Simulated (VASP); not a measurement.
A run of VASP 6.6.1:

Contents of INCAR:

```
PREC = Accurate
ENCUT = 520
EDIFF = 1E-6
ISMEAR = -1
SIGMA = 0.01
LREAL = Auto
LASPH = T
NELM = 200
ALGO = Normal
ISIF = 2
LWAVE = F
LCHARG = T
ISPIN = 2
MAGMOM = 0 0 0 0 0 0.01 0 0 0 0.01 0 0 0.05 0.01 0.01 0 0 0.01 0.01 0.01 0 0.02 0.01 0.01 0 0.02 0.01 0.01 0.02 0 0.01
LORBIT = 11
NUPDOWN = 1.0
GGA = PE
LELF = T
LVHAR = T
NBANDS = 86
GGA_COMPAT = F
```

The input KPOINTS:

```
Automatic mesh
0
Gamma
  1 1 1
```

Contents of POSCAR:

```
Al16N15
1.0
    6.2604124020      0.0000000589      0.0000000000
   -3.1302062520      5.4216761488      0.0000000000
    0.0000000000      0.0000000000     10.0361163400
Al N
16 15
Direct
    0.3332777465      0.1662512050      0.2454372460
    0.1661439291      0.3334521233      0.4987847415
    0.3328928630      0.1666022828      0.7508052130
    0.1660953297      0.3334167360      0.9990340070
    0.3332787986      0.6677298031      0.2453973478
    0.1630788910      0.8318774242      0.5041155924
    0.3328850772      0.6670532275      0.7507701013
    0.1679841011      0.8343613530      0.9948175589
    0.8317854414      0.1662472023      0.2454497668
    0.6674167376      0.3360911419      0.5041635481
    0.8324055617      0.1666201125      0.7508104729
    0.6651710235      0.3315506839      0.9948967008
    0.8328227032      0.6668321698      0.2352708173
    0.6676307769      0.8319819226      0.5041187268
    0.8327364000      0.6668087052      0.7436182992
    0.6651659923      0.8343396031      0.9948221077
    0.3318466645      0.1674836980      0.4410076184
    0.1660969453      0.3333739363      0.1931597458
    0.3313213871      0.1682479073      0.9419719329
    0.1660637322      0.3334136485      0.6906166802
    0.3320228206      0.6651072227      0.4409609645
    0.1693668893      0.8350492079      0.1871107328
    0.3312898470      0.6637891752      0.9419322231
    0.1704638005      0.8356086085      0.6953800491
    0.8344620943      0.1675499091      0.4409723561
    0.6645172616      0.3302327822      0.1872305952
    0.8357128628      0.1682478484      0.9419805475
    0.6638793800      0.3290748066      0.6953849548
    0.6645073826      0.8350576046      0.1871032325
    0.8327790225      0.6667505888      0.9401288383
    0.6638526654      0.8356497917      0.6953738303
```

Potentials or basis: VASP PAW PBE potentials, release 64 (Al, N).

Launch:

```bash
$ cat potpaw_PBE.64/Al/POTCAR potpaw_PBE.64/N/POTCAR > POTCAR
$ mpirun -np 1 vasp_gam > vasp.out
```

Hardware: 1 thread of Intel(R) Xeon(R) Processor (Emerald Rapids) (shared host).

Problem. Estimate the wall time of this run.

Solution. Wall time 3 min on 1 thread of Intel(R) Xeon(R) Processor (Emerald Rapids), on a shared host, peak memory 0.55 GiB. Counts: scf iterations 17, k points 1.
